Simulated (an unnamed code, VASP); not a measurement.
Mo in VASP and in the unnamed code

```
Mo
1.0
     5.42169    0.00000    0.00000
    -1.80723    5.11162    0.00000
     0.00000    0.00000   22.86240
Mo
12
Direct
  0.25000 0.25000 0.34992
  0.25000 0.75000 0.34992
  0.75000 0.25000 0.34992
  0.75000 0.75000 0.34992
  0.49972 0.50039 0.44328
  0.49966 0.99841 0.44475
  0.00143 0.50024 0.44474
  0.00175 0.99847 0.44208
  0.74475 0.74477 0.54040
  0.75502 0.24440 0.53576
  0.23950 0.76011 0.54105
  0.25578 0.25550 0.54032
```

Alike in both runs: task single point; functional PBE; dispersion D3(BJ); k mesh 4 × 4 × 1; occupations gaussian, width 0.1 eV; no spin polarisation.

|  | VASP | unnamed code |
| --- | --- | --- |
| version | VASP 6.6.1 | unnamed code |
| potentials or method | VASP PAW PBE potentials, release 64 (Mo_sv) | scalar-relativistic, plane waves, PAW |
| plane-wave cutoff (eV) | 520 | 420 |
| valence electrons in the cell | 168 | 168 |

```tsv
	VASP	unnamed code	unnamed code less VASP
gap on the k mesh at the Fermi level (eV)	none	none	-
rms of the force components (eV/Å)	0.228	0.229	+0.0016
```

Atom by atom the forces differ by 0.013 eV/Å (rms over components). A gap of «none» marks a metal or a gap that the smearing closes.

How long it took:

|  | VASP | unnamed code |
| --- | --- | --- |
| wall time | not given | 18 s |
| run on | 1 core | 4 threads |
| processor | Intel Xeon Platinum 8488C (Sapphire Rapids) | Intel Xeon Platinum 8488C (Sapphire Rapids) |
| launch command | `mpirun -np 1 vasp_std > vasp.out` | `dft run input.yaml --threads 4 --pin off --max-ram 10240MiB --backend cpu --events-out ev --progress --plain --runs-dir out` |

Each time is that of a single run on a shared host, so it is rough. A run may also have computed things that aren't shown. The unnamed code was a development build. These times show the scale of the cost.
